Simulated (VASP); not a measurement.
AlAs:

```
CELL_PARAMETERS angstrom
0.00000 2.83892 2.83892
2.83892 0.00000 2.83892
2.83892 2.83892 0.00000
ATOMIC_POSITIONS crystal
Al 0.00000 0.00000 0.00000
As 0.25000 0.25000 0.25000
```

Base run:

| Property | Result |
| --- | --- |
| Program | VASP 6.6.1 |
| Functional | PBE |
| Potentials or basis | VASP PAW PBE potentials, release 64 (Al, As) |
| Cutoff | 500 eV |
| k mesh | 5 × 5 × 5 |
| Occupations | gaussian, width 0.01 eV |
| Spin | no spin polarisation |

Its results: band gap on the k mesh 1.65 eV (least direct gap 1.99 eV); pressure 2.1 GPa.

**Question.** After a change of settings the same cell gave: band gap on the k mesh 1.45 eV (least direct gap 1.99 eV); pressure 2.1 GPa. Which change was it?
A. functional from PBE to HSE06; cutoff from 500 eV to 400 eV; k mesh from 5 × 5 × 5 to 4 × 4 × 4
B. k mesh from 5 × 5 × 5 to 6 × 6 × 6
C. functional from PBE to PBE-based screened hybrid with 15 % exact exchange; cutoff from 500 eV to 400 eV; k mesh from 5 × 5 × 5 to 4 × 4 × 4
D. functional from PBE to PBE-based screened hybrid with 35 % exact exchange; cutoff from 500 eV to 400 eV; k mesh from 5 × 5 × 5 to 4 × 4 × 4

**Answer.** B.

Caveats: an odd mesh through Γ misses points on the zone boundary, where band edges can lie (at least some runs).

Timing: 7 timed runs behind this (inputs of 2 atoms) needed 4.8 to 75 s of wall time each (median 43 s), on one MPI rank of AMD EPYC 7R13 (Zen 3). For example: PBE single point (3 runs), 4.8 to 7.2 s each; HSE06 single point, 70 s. Launch command: `mpirun -np 1 vasp_std > vasp.out`. This isn't a like-for-like benchmark. The hosts were shared with other jobs.
